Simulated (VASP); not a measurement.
Input of a VASP 6.6.1 run:

File INCAR:

```
SYSTEM = Ag3O4
PREC = Accurate
ENCUT = 520
EDIFF = 1E-6
ISMEAR = 0
SIGMA = 0.1
LREAL = .FALSE.
LASPH = .TRUE.
NELM = 60
ALGO = Normal
ISIF = 2
LWAVE = .FALSE.
LCHARG = .TRUE.
GGA = PE
LELF = .TRUE.
LVHAR = .TRUE.
NBANDS = 38
```

KPOINTS

```
Automatic mesh
0
G
  4 4 4
  0 0 0
```

The input POSCAR:

```
Ag3O4
1.0
    4.2890295700      0.0000000000      0.0000000000
    0.0000000000      4.2890295700      0.0000000000
    0.0000000000      0.0000000000      4.2890295700
Ag O
3 4
Direct
    0.5000000000      0.5000000000      0.0000000000
    0.0000000000      0.5000000000      0.5000000000
    0.5000000000      0.0000000000      0.5000000000
    0.5000000000      0.5000000000      0.5000000000
    0.5000000000      0.0000000000      0.0000000000
    0.0000000000      0.5000000000      0.0000000000
    0.0000000000      0.0000000000      0.5000000000
```

Potentials or basis: VASP PAW PBE potentials, release 64 (Ag, O).

The run is started by

```console
$ cat potpaw_PBE.64/Ag/POTCAR potpaw_PBE.64/O/POTCAR > POTCAR
$ mpirun -np 1 vasp_std > vasp.out
```

(1) Estimate the band gap on the k mesh.

(2) Predict the pressure.

Results:

(1) zero (an odd number of electrons rules out a gap without spin polarisation).

(2) 22.3 GPa.

Caveat: the k points lie up to 0.37 Å⁻¹ apart, too coarse for converged energies and pressures of a metal; an odd number of electrons without spin polarisation forces a metal; a magnetic or distorted state may lie lower.

Timing: the PBE single point behind this (7 atoms in its input) needed 15 s of wall time on one MPI rank of Intel Xeon 6975P-C (Granite Rapids). The host was shared with other jobs, which can slow a run.
